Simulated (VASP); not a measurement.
# Si (a cell with a defect) in VASP: notebook, part 2 of 3

VASP 6.6.1.

## (3) Single point, PBE

File INCAR:

```
SYSTEM = Si
ALGO = Normal
EDIFF = 1E-6
ENCUT = 400
GGA = PE
GGA_COMPAT = .FALSE.
ISIF = 2
ISMEAR = 0
LASPH = .TRUE.
LCHARG = .TRUE.
LELF = .TRUE.
LREAL = .FALSE.
LVHAR = .TRUE.
LWAVE = .FALSE.
NBANDS = 48
NELM = 120
PREC = Accurate
SIGMA = 0.05
```

File KPOINTS:

```
k-points
0
G
  2 2 2
  0 0 0
```

File POSCAR:

```
Si
1.0
    0.0000000000      5.4300000000      5.4300000000
    5.4300000000      0.0000000000      5.4300000000
    5.4300000000      5.4300000000      0.0000000000
Si
17
Direct
   -0.0204510129     -0.0194484346      0.0581524862
    0.1300413444      0.1309533149      0.1267833333
    0.0152556169      0.0157950276      0.5015372007
    0.1059408840      0.1068123389      0.6811020258
    0.0024127072      0.5020589319     -0.0094988950
    0.1270625230      0.6110910681      0.1279433702
    0.0081692449      0.4691499079      0.5036097606
    0.1336105893      0.6223697053      0.6180702578
    0.5011139042      0.0033249540     -0.0095485267
    0.6101104972      0.1281001842      0.1277701657
    0.4682406998      0.0090108656      0.5034047882
    0.6215856354      0.1343987109      0.6180432781
    0.4993006446      0.5003391344     -0.0089245856
    0.6305901473      0.6315183241      0.1009426335
    0.5070189687      0.5078191529      0.4740762431
    0.6211448435      0.6219868324      0.6178105893
    0.8452061694      0.8462636280      0.4677571823
```

Potentials or basis: VASP PAW PBE potentials, release 64 (Si).

Launch:

```bash
$ cat potpaw_PBE.64/Si/POTCAR > POTCAR
$ mpirun -np 1 vasp_std > vasp.out
```

OUTCAR:

```text
SYSTEM = Si
   EDIFF = 1E-6
   ENCUT = 400
   GGA = PE
   ISIF = 2
   ISMEAR = 0
   LASPH = .TRUE.
   LREAL = .FALSE.
   NELM = 120
   PREC = Accurate

 ion  position               nearest neighbor table
   1  0.980  0.981  0.058-   6 2.34  10 2.34   2 2.35   4 2.36  17 2.57
   2  0.130  0.131  0.127-   9 2.33   5 2.33   1 2.35   3 2.35  17 3.12
   3  0.015  0.016  0.502-   4 2.30   2 2.35  17 2.42   8 2.47  12 2.48
   4  0.106  0.107  0.681-   3 2.30   7 2.30  11 2.30   1 2.36
   5  0.002  0.502  0.991-   6 2.33   2 2.33  14 2.33   8 2.34
   6  0.127  0.611  0.128-   5 2.33  13 2.34   1 2.34   7 2.36  17 3.15
   7  0.008  0.469  0.504-   4 2.30   6 2.36  16 2.43  17 2.44   8 2.47
   8  0.134  0.622  0.618-   5 2.34  15 2.34  17 2.44   7 2.47   3 2.47
   9  0.501  0.003  0.990-  10 2.33   2 2.33  14 2.33  12 2.34
  10  0.610  0.128  0.128-   9 2.33  13 2.34   1 2.34  11 2.36
  11  0.468  0.009  0.503-   4 2.30  10 2.36  16 2.43  17 2.44  12 2.47
  12  0.622  0.134  0.618-   9 2.34  15 2.34  17 2.44  11 2.47   3 2.48
  13  0.499  0.500  0.991-  10 2.34   6 2.34  14 2.34  16 2.34
  14  0.631  0.632  0.101-   9 2.33   5 2.33  13 2.34  15 2.34
  15  0.507  0.508  0.474-  16 2.34  14 2.34   8 2.34  12 2.34
  16  0.621  0.622  0.618-  15 2.34  13 2.34   7 2.43  11 2.43  17 2.50
  17  0.845  0.846  0.468-   3 2.42  11 2.44  12 2.44   7 2.44   8 2.44  16 2.50   1 2.57   2 3.12
                             6 3.15

  LATTYP: Found a face centered cubic cell.
 ALAT       =    10.8600000000

  Lattice vectors:

 A1 = (   0.0000000000,   5.4300000000,   5.4300000000)
 A2 = (   5.4300000000,   0.0000000000,   5.4300000000)
 A3 = (   5.4300000000,   5.4300000000,   0.0000000000)

Analysis of symmetry for initial positions (statically):
=====================================================================
 Subroutine PRICEL returns:
 Original cell was already a primitive cell.

 Routine SETGRP: Setting up the symmetry group for a
 face centered cubic supercell.

 Subroutine GETGRP returns: Found  1 space group operations
 (whereof  1 operations were pure point group operations)
 out of a pool of 48 trial point group operations.

[... 152 lines left out ...]
   GGA     = PE    functional components
   LHFCALC =     F    Hartree Fock is set to
   AEXX    =    0.0000 exact exchange contribution
   IVDW    =     0    specifies the selected vdW correction
   LEPSILON=     F    determine dielectric tensor
   LRPA    =     F    only Hartree local field effects (RPA)
 non-spin polarized calculation
 Gauss-broadening in eV      SIGMA  =   0.05
  energy-cutoff  :      400.00
  volume of cell :      320.21
 maximum number of plane-waves:      5817
   NGX = 25   NGY = 25   NGZ = 25

 number of electron      68.0000001 magnetization

 Free energy of the ion-electron system (eV)
  ---------------------------------------------------
  ext. energy  EPLUGINS =         0.00000000
  ---------------------------------------------------
  free energy    TOTEN  =       -87.68602740 eV

  energy without entropy =      -87.66268795  energy(sigma->0) =      -87.67435767

 E-fermi :   6.8333     XC(G=0):  -9.6910

 val. band max:        6.8321088299   @ k =   0.5000   0.5000   0.5000
 cond. band min:       6.8387216233   @ k =   0.5000   0.5000   0.0000
 fundamental gap:      0.0066127933
 Fermi energy:         6.8333037958

 k-point     1 :       0.0000    0.0000    0.0000
  band No.  band energies     occupation
      1      -6.2637      2.00000
      2      -3.8699      2.00000
      3      -3.6240      2.00000
      4      -3.6118      2.00000
      5      -3.4255      2.00000
      6      -2.7506      2.00000
[... 381 lines left out ...]
     45      10.2482      0.00000
     46      10.4124      0.00000
 [bands above 46 left out]

------------------------ aborting loop because EDIFF is reached ----------------------------------------

  FORCE on cell =-STRESS in cart. coord.  units (eV):
  Direction    XX          YY          ZZ          XY          YZ          ZX
  --------------------------------------------------------------------------------------
  -------------------------------------------------------------------------------------
  Total        9.2361189      9.2147148      9.0912324     -1.0948631      1.1775586      1.1861254
  in kB       46.2136865     46.1065895     45.4887348     -5.4782385      5.8920123      5.9348766
  external PRESSURE =      45.9363369 kB  Pullay stress =       0.0000000 kB

 VOLUME and BASIS-vectors are now :
 -----------------------------------------------------------------------------
  energy-cutoff  :      400.00
  volume of cell :      320.21
      direct lattice vectors                 reciprocal lattice vectors
     0.000000000  5.430000000  5.430000000    -0.092081031  0.092081031  0.092081031
     5.430000000  0.000000000  5.430000000     0.092081031 -0.092081031  0.092081031
     5.430000000  5.430000000  0.000000000     0.092081031  0.092081031 -0.092081031

 POSITION                                       TOTAL-FORCE (eV/Angst)
 -----------------------------------------------------------------------------------
      5.64016      5.63472     10.64335         0.005243      0.005594      0.006440
      1.39951      1.39456      1.41720        -0.005008     -0.004524      0.028151
      2.80911      2.80618      0.16860        -0.017366     -0.018423     -0.004274
      4.27838      4.27364      1.15525        -0.010887     -0.010939     -0.012437
      8.10460      5.39152      2.73928         0.006452     -0.007565      0.008183
      4.01296      1.38468      4.00817         0.003515      0.000354     -0.001123
[... 9 lines left out ...]
      6.73210      6.72753      6.75021        -0.001012     -0.001490     -0.011523
      7.13513      7.12939      9.18468        -0.028990     -0.029056      0.055410
 -----------------------------------------------------------------------------------
    total drift:                               -0.000005      0.000075     -0.000031

  FREE ENERGIE OF THE ION-ELECTRON SYSTEM (eV)
  ---------------------------------------------------
  free  energy   TOTEN  =       -87.6860273970 eV

  energy  without entropy=      -87.6626879518  energy(sigma->0) =      -87.67435767
```

OSZICAR:

```text
N       E                     dE             d eps       ncg     rms          rms(c)
DAV:   1     0.138916437211E+03    0.13892E+03   -0.22337E+04   768   0.949E+02
DAV:   2    -0.767845726738E+02   -0.21570E+03   -0.20517E+03   936   0.159E+02
DAV:   3    -0.889909454441E+02   -0.12206E+02   -0.11942E+02   984   0.342E+01
DAV:   4    -0.892375207566E+02   -0.24658E+00   -0.24531E+00   960   0.603E+00
DAV:   5    -0.892437850083E+02   -0.62643E-02   -0.62599E-02   952   0.881E-01    0.145E+01
DAV:   6    -0.881168310220E+02    0.11270E+01   -0.90954E-01   912   0.285E+00    0.879E+00
DAV:   7    -0.876772197215E+02    0.43961E+00   -0.10582E+00   888   0.309E+00    0.110E+00
DAV:   8    -0.876838751368E+02   -0.66554E-02   -0.62651E-02   936   0.894E-01    0.457E-01
DAV:   9    -0.876847346099E+02   -0.85947E-03   -0.72222E-03   896   0.285E-01    0.242E-01
DAV:  10    -0.876856901081E+02   -0.95550E-03   -0.14363E-03   912   0.131E-01    0.109E-01
DAV:  11    -0.876859919601E+02   -0.30185E-03   -0.34032E-04   888   0.681E-02    0.388E-02
DAV:  12    -0.876860238931E+02   -0.31933E-04   -0.45045E-05   920   0.247E-02    0.877E-03
DAV:  13    -0.876860270101E+02   -0.31170E-05   -0.47659E-06   912   0.780E-03    0.329E-03
DAV:  14    -0.876860273970E+02   -0.38687E-06   -0.41275E-07   576   0.244E-03
   1 F= -.87686027E+02 E0= -.87674358E+02  d E =-.233394E-01
```

Run time: 71 s. Hardware: 1 thread of Intel Xeon 8481C, shared host; peak memory 0.34 GiB.

Results:

| Item | Value |
| --- | --- |
| Free energy | -87.6860 eV |
| Pressure | 4.6 GPa |
| Largest force | 0.069 eV/Å |
| Band gap on the k mesh | zero (bands 34 and 35 overlap by 0.12 eV) |

Forces on the atoms (eV/Å):
```
Si   0.005  0.006  0.006
Si  -0.005 -0.005  0.028
Si  -0.017 -0.018 -0.004
Si  -0.011 -0.011 -0.012
Si   0.006 -0.008  0.008
Si   0.004  0.000 -0.001
Si   0.030 -0.019 -0.021
Si  -0.001 -0.004 -0.003
Si  -0.008  0.007  0.008
Si   0.000  0.004 -0.002
Si  -0.018  0.031 -0.021
Si  -0.003 -0.001 -0.004
Si   0.007  0.008  0.005
Si   0.023  0.023 -0.013
Si   0.019  0.018 -0.019
Si  -0.001 -0.001 -0.012
Si  -0.029 -0.029  0.055
```

Stress tensor (GPa, compression positive):
```
 4.62 -0.55  0.59
-0.55  4.61  0.59
 0.59  0.59  4.55
```

Caveat: the k points lie up to 0.50 Å⁻¹ apart.

## (4) Single point, PBE

File INCAR:

```
SYSTEM = Si
PREC = Accurate
ENCUT = 400
EDIFF = 1E-6
ISMEAR = 0
SIGMA = 0.05
LREAL = .False.
LASPH = .True.
NELM = 120
ALGO = Normal
ISIF = 2
LWAVE = .False.
LCHARG = .False.
GGA = PE
NBANDS = 48
GGA_COMPAT = .False.
```

File KPOINTS:

```
regular mesh
0
Gamma
  2 2 2
  0 0 0
```

File POSCAR:

```
Si
1.0
    0.0000000000      5.4300000000      5.4300000000
    5.4300000000      0.0000000000      5.4300000000
    5.4300000000      5.4300000000      0.0000000000
Si
17
Direct
    0.0064039595      0.0184649171     -0.0310897790
    0.1264582873      0.1297043278      0.1135800184
   -0.0200321363     -0.0226818600      0.4833028545
    0.1044175875      0.1060015654      0.6073894107
    0.0010684162      0.5007590239      0.0077978821
    0.1301287293      0.6251053407      0.1264068140
    0.0192104052      0.4641711786      0.5213943831
    0.1335124309      0.6085271639      0.6367859116
    0.4992840700      0.0033503683      0.0028711786
    0.6215651934      0.1331176796      0.1240373849
    0.4656946593      0.0197508287      0.5091460405
    0.6103171271      0.1301594843      0.6300813996
    0.5054250460      0.5059801105      0.0087372007
    0.6293541436      0.6308694291      0.1327314917
    0.5043847145      0.5010418048      0.5043685083
    0.6231325967      0.6247854512      0.6336979742
    0.8453172192      0.8369730203      0.3501319521
```

Launch:

```bash
$ cat potpaw_PBE.64/Si/POTCAR > POTCAR
$ mpirun -np 1 vasp_std > vasp.out
```

Wall time 97 s (1 thread of Intel Xeon 8481C, shared host); peak memory 0.34 GiB.

The run converged. Its results:

- Free energy: -87.6898 eV
- Pressure: 4.6 GPa
- Largest force: 0.057 eV/Å
- Band gap on the k mesh: zero (bands 34 and 35 overlap by 0.16 eV)

Forces on the atoms (eV/Å):
```
Si   0.013  0.006 -0.009
Si   0.003  0.005  0.007
Si  -0.004 -0.009 -0.007
Si  -0.004 -0.004 -0.008
Si   0.002 -0.001  0.001
Si  -0.023  0.001  0.009
Si   0.025 -0.026  0.021
Si   0.002  0.001  0.001
Si  -0.003 -0.001 -0.001
Si   0.007 -0.013 -0.005
Si  -0.006  0.007  0.009
Si  -0.004  0.001 -0.001
Si   0.008 -0.007 -0.003
Si  -0.001 -0.001  0.003
Si  -0.001 -0.002  0.000
Si   0.012 -0.007 -0.013
Si  -0.026  0.050 -0.003
```

Stress tensor (GPa, compression positive):
```
 4.62 -0.48 -0.56
-0.48  4.41 -0.50
-0.56 -0.50  4.68
```

Levels at points of the mesh, in eV from the Fermi level:
| k point | band 32 | band 33 | band 34 | band 35 | band 36 | band 37 |
| --- | --- | --- | --- | --- | --- | --- |
| (0.00, 0.00, 0.00) | -0.79 | -0.72 | -0.57 | -0.14 | -0.05 | 0.17 |
| (0.50, 0.00, 0.00) | -1.40 | -1.01 | -0.11 | 0.04 | 0.72 | 0.90 |
| (0.00, 0.50, 0.00) | -1.41 | -1.04 | -0.04 | 0.06 | 0.72 | 0.83 |
| (0.00, 0.00, 0.50) | -1.40 | -1.01 | -0.12 | 0.05 | 0.72 | 0.90 |
| (0.50, 0.50, 0.50) | -1.36 | -1.35 | -0.30 | 0.27 | 0.46 | 1.09 |
| (0.50, 0.50, 0.00) | -1.80 | -0.89 | 0.02 | 0.40 | 1.22 | 1.33 |
| (0.00, 0.50, 0.50) | -1.80 | -0.89 | 0.02 | 0.40 | 1.22 | 1.33 |
| (0.50, 0.00, 0.50) | -1.77 | -0.84 | 0.01 | 0.39 | 1.22 | 1.38 |

Caveat: the k points lie up to 0.50 Å⁻¹ apart.

(Part 2 of 3 ends here.)

The gap in the log of VASP goes by the Fermi energy; the results here count the filled bands.